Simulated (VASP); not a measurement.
Runs of VASP 6.6.1 on Cu. The structure is that of space group Fm-3m (No. 225), or close to it. The cells are those of the table. 

| task | cell | gap on the mesh (eV) | pressure (GPa) |
| --- | --- | --- | --- |
| single point | a = 2.540 Å, angles 60.0°, 1 atom | none | 5.3 |
| single point | a = 2.617 Å, angles 60.0°, 1 atom | none | (a) |
| relaxation of cell and atoms | relaxed from a = 2.577 Å, angles 60.0°, 1 atom | none | 0.0 |
| single point | a = 2.566 Å, angles 60.0°, 1 atom | none | 0.7 |

Alike in all rows: level PBE; potentials or basis VASP PAW PBE potentials, release 64 (Cu); no spin polarisation; k mesh 20 × 20 × 20; cutoff (eV) 600; smearing gaussian 0.1 eV.

Estimate the missing entries.

(a) -6.3.

Caveats: the cell stands under pressure (at least some runs); the cell stands under tension (at least some runs).

A gap of «none» marks levels without a gap at the run's occupations.

Wall time of the runs: PBE single point (3 runs), 20 to 36 s each on one MPI rank of Intel Xeon (Emerald Rapids); PBE cell relaxation, 39 s on one MPI rank of Intel Xeon 8481C. Each time covers all that its run computed. The hosts were shared, so the times are rough.
